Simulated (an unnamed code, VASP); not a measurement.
## CdTe in VASP and in the unnamed code

INCAR

```
SYSTEM = CdTe
ALGO     = Normal         ! electronic algorithm
EDIFF    = 1E-7           ! SCF threshold, eV
ENCUT    = 520            ! plane-wave cutoff, eV
GGA      = PE             ! functional
ISIF     = 2              ! what is computed and relaxed
ISMEAR   = -1             ! smearing method
LASPH    = .True.         ! aspherical terms in the spheres
LCHARG   = .False.        ! write CHGCAR
LREAL    = .False.        ! projectors in reciprocal space
LWAVE    = .False.        ! write WAVECAR
NBANDS   = 16             ! bands
NELM     = 80             ! most SCF steps
PREC     = Accurate       ! precision mode
SIGMA    = 0.02           ! smearing width, eV
```

File KPOINTS:

```
k-points
0
Gamma
  6 6 6
  0 0 0
```

The input POSCAR:

```
CdTe
1.0
    0.0163997756      3.2799551159      3.2799551159
    3.2799551159      0.0163997756      3.2799551159
    3.2963548915      3.2963548915      0.0000000000
Cd Te
1 1
Direct
    0.0009837482      0.0009837482     -0.0009837482
    0.2490162518      0.2490162518      0.2509837482
```

Input for the unnamed code:

```yaml
crystal:
  lattice:
    - [0.0163997756, 3.2799551159, 3.2799551159]
    - [3.2799551159, 0.0163997756, 3.2799551159]
    - [3.2963548915, 3.2963548915, 0.0]
  atoms:
    - { symbol: Cd, position: [0.0009837482, 0.0009837482, -0.0009837482] }
    - { symbol: Te, position: [0.2490162518, 0.2490162518, 0.2509837482] }
kpoints:
  mp_grid: { grid: [6, 6, 6] }
  band_path:
    path:
      - [0.0, 0.0, 0.0]
      - [-0.5, -0.5, 0.0]
      - [-0.375, -0.375, 0.25]
      - [-0.375, 0.0, 0.375]
      - [0.0, 0.0, 0.5]
      - [-0.5, -0.25, 0.25]
    npoints: 1
hamiltonian:
  xc: pbe
scf:
  occupations: { method: fermi_dirac, width: 0.02 }
  n_extra_bands: 4
output:
  forces: true
  stress: true
  eigenvalues: true
```

Change from the starting cell: shear_xy strain +1.0%.

Alike in both runs: task single point; functional PBE; k mesh 6 × 6 × 6; occupations fermi-dirac, width 0.02 eV; no spin polarisation.

```csv
,VASP,unnamed code
version,VASP 6.6.1,unnamed code
potentials or method,"VASP PAW PBE potentials, release 64 (Cd, Te)","plane waves, PAW"
plane-wave cutoff (eV),520,420
valence electrons in the cell,18,36
```

```csv
,VASP,unnamed code,unnamed code less VASP
pressure (GPa),1.1,1.0,-0.11
"traceless stress, the component that is largest in VASP (GPa)",-0.19,-0.19,+0.001
```

The functional is the same, so the differences come from potentials, cutoffs and numerics. VASP's potentials hold 18 valence electrons a cell and the unnamed code's 36, so a difference there can come from the potentials and not from the codes.

Spin-orbit coupling is off throughout.

Time and hardware:

|  | VASP | unnamed code |
| --- | --- | --- |
| wall time | not given | 1 s |
| run on | 1 core | 4 threads |
| processor | Intel Xeon 6975P-C | Intel Xeon 6975P-C (Granite Rapids) |
| launch command | `mpirun -np 1 vasp_std > vasp.out` | `dft run input.yaml --threads 4 --pin off --max-ram 4608MiB --backend cpu --events-out ev --progress --plain --runs-dir out` |

Each time is that of a single run on a shared host, so it is rough. A run may also have computed things that aren't shown. The unnamed code was a development build. These times show the scale of the cost.
